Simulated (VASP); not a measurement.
# Si2N in VASP: single point with PBE+D3(BJ)

Aim: the single point of Si2N with PBE+D3(BJ).

All numbers are computed with VASP 6.6.1; they aren't measurements. Logs are shortened: lines on timing, memory, paths and dates and some standing lists are left out, and cuts for length are marked.

## Step 1: The cell of the first run

The cell holds a slab with vacuum, 3 atoms: a = 3.847 Å, b = 3.847 Å, c = 15.972 Å, α = 90.00°, β = 90.00°, γ = 120.00°.

## Step 2: Single point, PBE+D3(BJ), collinear spin, ferromagnetic start

INCAR

```
SYSTEM = Si2N
  ALGO = Normal
  DIPOL = 0.5 0.5 0.281
  EDIFF = 1E-6
  ENCUT = 520
  GGA = PE
  IDIPOL = 3
  ISIF = 2
  ISMEAR = 0
  ISPIN = 2
  IVDW = 12
  LASPH = .TRUE.
  LCHARG = .FALSE.
  LDIPOL = .TRUE.
  LORBIT = 11
  LREAL = .FALSE.
  LWAVE = .FALSE.
  MAGMOM = 0 0 3
  NBANDS = 18
  NELM = 150
  PREC = Accurate
  SIGMA = 0.1
```

KPOINTS

```
k-points
0
G
  9 9 1
  0 0 0
```

POSCAR

```
Si2N
1.0
    3.8472023606      0.0000000000      0.0000000000
   -1.9236011803      3.3317749778      0.0000000000
    0.0000000000      0.0000000000     15.9723485690
Si N
2 1
Direct
    0.3333333333      0.6666666667      0.2800056954
    0.6666666667      0.3333333333      0.2504328016
    0.8333333333      1.0000000000      0.3132711117
```

Potentials or basis: VASP PAW PBE potentials, release 64 (Si, N).

Started as:

```
> cat potpaw_PBE.64/Si/POTCAR potpaw_PBE.64/N/POTCAR > POTCAR
> mpirun -np 1 vasp_std > vasp.out
```

OUTCAR:

```text
SYSTEM = Si2N
   EDIFF = 1E-6
   ENCUT = 520
   GGA = PE
   ISIF = 2
   ISMEAR = 0
   ISPIN = 2
   IVDW = 12
   LASPH = .TRUE.
   LORBIT = 11
   LREAL = .FALSE.
   NELM = 150
   PREC = Accurate
 IVDW          = 12

 ion  position               nearest neighbor table
   1  0.333  0.667  0.280-   3 1.78   2 2.27   2 2.27   2 2.27   3 2.37
   2  0.667  0.333  0.250-   3 1.97   1 2.27   1 2.27   1 2.27
   3  0.833  0.000  0.313-   1 1.78   2 1.97   1 2.37

  LATTYP: Found a hexagonal cell.
 ALAT       =     3.8472023606
 C/A-ratio  =     4.1516788232

  Lattice vectors:

 A1 = (   3.8472023606,   0.0000000000,   0.0000000000)
 A2 = (  -1.9236011803,   3.3317749778,   0.0000000000)
 A3 = (   0.0000000000,   0.0000000000,  15.9723485690)

Analysis of symmetry for initial positions (statically):
=====================================================================
 Subroutine PRICEL returns:
 Original cell was already a primitive cell.

 Routine SETGRP: Setting up the symmetry group for a
 hexagonal supercell.

 Subroutine GETGRP returns: Found  1 space group operations
 (whereof  1 operations were pure point group operations)
 out of a pool of 24 trial point group operations.

The static configuration has the point symmetry C_1 .

Analysis of symmetry for dynamics (positions and initial velocities):
=====================================================================
 Subroutine PRICEL returns:
 Original cell was already a primitive cell.

 Routine SETGRP: Setting up the symmetry group for a
 hexagonal supercell.

 Subroutine GETGRP returns: Found  1 space group operations
 (whereof  1 operations were pure point group operations)
 out of a pool of 24 trial point group operations.

The dynamic configuration has the point symmetry C_1 .

Analysis of structural, dynamic, and magnetic symmetry:
=====================================================================
 Subroutine PRICEL returns:
 Original cell was already a primitive cell.

 Routine SETGRP: Setting up the symmetry group for a
 hexagonal supercell.

 Subroutine GETGRP returns: Found  1 space group operations
 (whereof  1 operations were pure point group operations)
 out of a pool of 24 trial point group operations.

The overall configuration has the point symmetry C_1 .

 Subroutine INISYM returns: Found  1 space group operations
 (whereof  1 operations are pure point group operations),
 and found     1 'primitive' translations

----------------------------------------------------------------------------------------

                                     Primitive cell

  volume of cell :     204.7338

  direct lattice vectors                    reciprocal lattice vectors
     3.847202361  0.000000000  0.000000000     0.259929140  0.150070159  0.000000000
    -1.923601180  3.331774978  0.000000000     0.000000000  0.300140318  0.000000000
     0.000000000  0.000000000 15.972348569     0.000000000  0.000000000  0.062608200

  length of vectors
     3.847202361  3.847202361 15.972348569     0.300140318  0.300140318  0.062608200

  position of ions in fractional coordinates (direct lattice)
     0.333333333  0.666666667  0.280005695
     0.666666667  0.333333333  0.250432802
     0.833333333  0.000000000  0.313271112

  ion indices of the primitive-cell ions
   primitive index   ion index
                 1           1
                 2           2
                 3           3

----------------------------------------------------------------------------------------

 KPOINTS: k-points

Automatic generation of k-mesh.
 Grid dimensions read from file:
 generate k-points for:    9    9    1

 Generating k-lattice:

  Cartesian coordinates                     Fractional coordinates (reciprocal lattice)
     0.028881016  0.016674462  0.000000000     0.111111111  0.000000000  0.000000000
     0.000000000  0.033348924  0.000000000     0.000000000  0.111111111  0.000000000
     0.000000000  0.000000000  0.062608200     0.000000000  0.000000000  1.000000000

  Length of vectors
     0.033348924  0.033348924  0.062608200

  Shift w.r.t. Gamma in fractional coordinates (k-lattice)
     0.000000000  0.000000000  0.000000000

 Subroutine IBZKPT returns following result:
 ===========================================

 Found     41 irreducible k-points:

 Following reciprocal coordinates:
            Coordinates               Weight
  0.000000  0.000000  0.000000      1.000000
  0.111111  0.000000  0.000000      2.000000
  0.000000  0.111111  0.000000      2.000000
 -0.111111  0.111111  0.000000      2.000000
  0.222222 -0.000000  0.000000      2.000000
  0.000000  0.222222  0.000000      2.000000
[... 16 lines left out ...]
  0.333333  0.111111  0.000000      2.000000
 -0.111111  0.444444  0.000000      2.000000
 [... further k-points ...]
   k-points           NKPTS =     41   k-points in BZ     NKDIM =     41   number of bands    NBANDS=     18
   number of dos      NEDOS =    301   number of ions     NIONS =      3
   total plane-waves  NPLWV = 108000
   dimension x,y,z NGX =    30 NGY =   30 NGZ =  120
   dimension x,y,z NGXF=    60 NGYF=   60 NGZF=  240
   ions per type =               2   1
   NGX,Y,Z   is equivalent  to a cutoff of  12.96, 12.96, 12.49 a.u.
   NGXF,Y,Z  is equivalent  to a cutoff of  25.93, 25.93, 24.98 a.u.
 SYSTEM =  Si2N
   PREC   = accura    normal or accurate (medium, high low for compatibility)
   ISTART =      0    job   : 0-new  1-cont  2-samecut
   ICHARG =      2    charge: 1-file 2-atom 10-const
   ISPIN  =      2    spin polarized calculation?
   LNONCOLLINEAR =      F non collinear calculations
   LSORBIT =      F    spin-orbit coupling
   LASPH  =      T    aspherical Exc in radial PAW
   ENCUT  =  520.0 eV  38.22 Ry    6.18 a.u.   7.15  7.15 29.70*2*pi/ulx,y,z
   NELM   =    150;   NELMIN=  2; NELMDL= -5     # of ELM steps
   EDIFF  = 0.1E-05   stopping-criterion for ELM
   LREAL  =      F    real-space projection
[... 7 lines left out ...]
   TEBEG  =    0.0;   TEEND  =   0.0 temperature during run
   PSTRESS=    0.0 pullay stress
   NELECT =      13.0000    total number of electrons
   NUPDOWN=      -1.0000    fix difference up-down
   EMIN   =  10.00;   EMAX   =-10.00  energy-range for DOS
   EFERMI =   0.00;   METHOD = LEGACY
   ISMEAR =     0;   SIGMA  =   0.10  broadening in eV -4-tet -1-fermi 0-gaus
   EFERMI_NEDOS =   21; number of points for ismear=-14 and -15
   IALGO  =     38    algorithm
   IMIX   =      4    mixing-type and parameters
     AMIX     =   0.40;   BMIX     =  1.00
     AMIX_MAG =   1.60;   BMIX_MAG =  1.00
  volume/ion in A,a.u.               =      68.24       460.54
  Fermi-wavevector in a.u.,A,eV,Ry     =   0.653120  1.234217  5.803774  0.426565
  Thomas-Fermi vector in A             =   1.723258
   LORBIT       =     11    0 simple, 1 ext, 2 COOP (PROOUT), +10 PAW based schemes
   GGA     = PE    functional components
   LHFCALC =     F    Hartree Fock is set to
   AEXX    =    0.0000 exact exchange contribution
   IVDW    =    12    specifies the selected vdW correction
   LEPSILON=     F    determine dielectric tensor
   LRPA    =     F    only Hartree local field effects (RPA)
 spin polarized calculation
 Gauss-broadening in eV      SIGMA  =   0.10
  energy-cutoff  :      520.00
  volume of cell :      204.73
 maximum number of plane-waves:      5534
 NGX is ok and might be reduce to    30
   NGX = 15   NGY = 15   NGZ = 59

 number of electron      12.9999999 magnetization      -0.0000282

 number of electron      12.9999999 magnetization       0.0001332

 dipolmoment           0.000000      0.000000      0.038745 electrons x Angstroem

 Free energy of the ion-electron system (eV)
  ---------------------------------------------------
  ext. energy  EPLUGINS =         0.00000000
  ---------------------------------------------------
  free energy    TOTEN  =       -15.74514463 eV

  energy without entropy =      -15.73756949  energy(sigma->0) =      -15.74135706

 E-fermi :  -2.2649     XC(G=0):  -2.9721

 val. band max:       -2.2954595099   @ k =  -0.4444  -0.2222   0.0000
 cond. band min:      -2.2093093666   @ k =   0.4444  -0.1111   0.0000
 fundamental gap:      0.0861501432
 Fermi energy:        -2.2648738176

 spin component 1

 k-point     1 :       0.0000    0.0000    0.0000
  band No.  band energies     occupation
      1     -18.7918      1.00000
      2     -10.6436      1.00000
      3      -7.5712      1.00000
      4      -7.0338      1.00000
      5      -5.6048      1.00000
      6      -3.1731      1.00000
[... 10 lines left out ...]
     17       5.8990      0.00000
     18       6.9055      0.00000

 k-point     2 :       0.1111    0.0000    0.0000
  band No.  band energies     occupation
      1     -18.7156      1.00000
      2     -10.7395      1.00000
      3      -8.0301      1.00000
      4      -6.9995      1.00000
      5      -5.2921      1.00000
      6      -3.8038      1.00000
[... 10 lines left out ...]
     17       5.5700      0.00000
     18       7.2858      0.00000

 k-point     3 :       0.0000    0.1111    0.0000
  band No.  band energies     occupation
      1     -18.7086      1.00000
      2     -10.8506      1.00000
      3      -8.0393      1.00000
      4      -6.6823      1.00000
      5      -5.2640      1.00000
      6      -4.2189      1.00000
[... 412 lines left out ...]
 k-point    23 :       0.3333    0.1111    0.0000
  band No.  band energies     occupation
      1     -18.0836      1.00000
      2     -11.9146      1.00000
      3      -9.2148      1.00000
      4      -7.3899      1.00000
      5      -5.0956      1.00000
      6      -4.4719      1.00000
[... 10 lines left out ...]
     17       6.7986      0.00000
     18       7.1738      0.00000

 k-point    24 :      -0.1111    0.4444    0.0000
  band No.  band energies     occupation
      1     -18.0336      1.00000
      2     -12.3377      1.00000
      3      -8.9442      1.00000
      4      -6.6866      1.00000
      5      -5.4982      1.00000
      6      -4.5822      1.00000
[... 10 lines left out ...]
     17       6.7319      0.00000
     18       6.9906      0.00000

 [... further k-points ...]

 spin component 2

 k-point     1 :       0.0000    0.0000    0.0000
  band No.  band energies     occupation
      1     -18.7918      1.00000
      2     -10.6436      1.00000
      3      -7.5712      1.00000
      4      -7.0338      1.00000
      5      -5.6047      1.00000
      6      -3.1730      1.00000
[... 10 lines left out ...]
     17       5.8897      0.00000
     18       6.9040      0.00000

 k-point     2 :       0.1111    0.0000    0.0000
  band No.  band energies     occupation
      1     -18.7156      1.00000
      2     -10.7395      1.00000
      3      -8.0301      1.00000
      4      -6.9994      1.00000
      5      -5.2921      1.00000
      6      -3.8038      1.00000
[... 10 lines left out ...]
     17       5.5579      0.00000
     18       7.2856      0.00000

 k-point     3 :       0.0000    0.1111    0.0000
  band No.  band energies     occupation
      1     -18.7086      1.00000
      2     -10.8505      1.00000
      3      -8.0393      1.00000
      4      -6.6823      1.00000
      5      -5.2640      1.00000
      6      -4.2189      1.00000
[... 412 lines left out ...]
 k-point    23 :       0.3333    0.1111    0.0000
  band No.  band energies     occupation
      1     -18.0836      1.00000
      2     -11.9146      1.00000
      3      -9.2148      1.00000
      4      -7.3899      1.00000
      5      -5.0956      1.00000
      6      -4.4719      1.00000
[... 10 lines left out ...]
     17       6.7800      0.00000
     18       7.1970      0.00000

 k-point    24 :      -0.1111    0.4444    0.0000
  band No.  band energies     occupation
      1     -18.0335      1.00000
      2     -12.3377      1.00000
      3      -8.9442      1.00000
      4      -6.6866      1.00000
      5      -5.4982      1.00000
      6      -4.5821      1.00000
[... 10 lines left out ...]
     17       6.7133      0.00000
     18       7.0088      0.00000

 [... further k-points ...]

------------------------ aborting loop because EDIFF is reached ----------------------------------------

 vacuum level on the upper side and lower side of the slab       (xc-potential included)         0.263        -0.266

 Edisp (eV)   -0.39531

 E8    (eV) :    -0.1631

  FORCE on cell =-STRESS in cart. coord.  units (eV):
  Direction    XX          YY          ZZ          XY          YZ          ZX
  --------------------------------------------------------------------------------------
  -------------------------------------------------------------------------------------
  Total       0.07125     2.79890     0.21126    -0.03923     0.28219    -1.34216
  in kB       0.55762    21.90327     1.65329    -0.30701     2.20830   -10.50326
  external pressure =        8.04 kB  Pullay stress =        0.00 kB

 VOLUME and BASIS-vectors are now :
 -----------------------------------------------------------------------------
  energy-cutoff  :      520.00
  volume of cell :      204.73
      direct lattice vectors                 reciprocal lattice vectors
     3.847202361  0.000000000  0.000000000     0.259929140  0.150070159  0.000000000
    -1.923601180  3.331774978  0.000000000     0.000000000  0.300140318  0.000000000
     0.000000000  0.000000000 15.972348569     0.000000000  0.000000000  0.062608200

 POSITION                                       TOTAL-FORCE (eV/Angst)
 -----------------------------------------------------------------------------------
     -0.00000      2.22118      4.47235         0.346245     -0.874969      0.474669
      1.92360      1.11059      4.00000         1.153640      0.181966     -0.481938
      3.20600      0.00000      5.00368        -1.499885      0.693003      0.007269
 -----------------------------------------------------------------------------------
    total drift:                                0.000027      0.000027     -0.000031

  FREE ENERGIE OF THE ION-ELECTRON SYSTEM (eV)
  ---------------------------------------------------
  free  energy   TOTEN  =       -16.1404589699 eV

  energy  without entropy=      -16.1328838311  energy(sigma->0) =      -16.13667140

 vacuum level on the upper side and lower side of the slab         2.733         2.186

 total charge

# of ion       s       p       d       tot
------------------------------------------
    1        0.792   0.853   0.000   1.645
    2        0.817   0.835   0.000   1.652
    3        1.328   2.267   0.000   3.595
--------------------------------------------------
tot          2.937   3.954   0.000   6.892

 magnetization (x)

# of ion       s       p       d       tot
------------------------------------------
    1       -0.000   0.000   0.000   0.000
    2       -0.000   0.000   0.000   0.000
    3        0.000   0.000   0.000   0.000
--------------------------------------------------
tot         -0.000   0.000   0.000   0.000
```

Wall time 11 min (1 thread of Intel Xeon Platinum 8259CL at 2.50GHz (Skylake/Cascade Lake), shared host); peak memory 0.53 GiB.

What came out:

* Free energy: -16.1405 eV
* Largest force: 1.652 eV/Å
* Net moment: 0.00 μB per cell
* Valence electrons inside the program's atomic spheres: Si 1.65; N 3.60
* Dispersion energy per atom: -0.132 eV

Forces on the atoms (eV/Å):
```
Si   0.346 -0.875  0.475
Si   1.154  0.182 -0.482
N   -1.500  0.693  0.007
```
